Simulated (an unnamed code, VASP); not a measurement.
**Ti: VASP beside the unnamed code**

```xyz
1
Lattice="2.4461 -3.3789 0.0000 2.4461 3.3789 0.0000 0.0000 0.0000 2.2891" Properties=species:S:1:pos:R:3 pbc="T T T"
Ti    0.0000    0.0000    0.0000
```

Alike in both runs: task single point; functional PBE; k mesh 4 × 4 × 8; occupations gaussian, width 0.1 eV; no spin polarisation.

|  | VASP | unnamed code |
| --- | --- | --- |
| version | VASP 6.6.1 | unnamed code |
| potentials or method | VASP PAW PBE potentials, release 64 (Ti_sv) | scalar-relativistic, plane waves, PAW |
| plane-wave cutoff (eV) | 520 | 420 |
| valence electrons in the cell | 12 | 12 |

VASP gave:

```
gap on the k mesh at the Fermi level (eV)                     : none
pressure (GPa)                                                : -8.0
traceless stress, the component that is largest in VASP (GPa) : 6.52
```

Task: Which values does the unnamed code return?

Result: gap on the k mesh at the Fermi level (eV): none; pressure (GPa): -8.1; traceless stress, the component that is largest in VASP (GPa): 6.29.

A gap of «none» marks a metal or a gap that the smearing closes. The functional is the same, so the differences come from potentials, cutoffs and numerics.

The k mesh is coarse, so the values compare programs but aren't converged.

Run times:

|  | VASP | unnamed code |
| --- | --- | --- |
| wall time | not given | 1.6 s |
| run on | 1 core | 1 thread |
| processor | AMD EPYC 9R45 (Zen 5) | Arm Neoverse N1 |
| launch command | `mpirun -np 1 vasp_std > vasp.out` | `dft run input.yaml --threads 1 --pin off --max-ram 2560MiB --backend cpu --events-out ev --progress --plain --runs-dir out` |

Each time is that of a single run on a host shared with other jobs, which can slow it. A time includes anything else that the run computed. The unnamed code was a development build. These times show the scale of the cost.
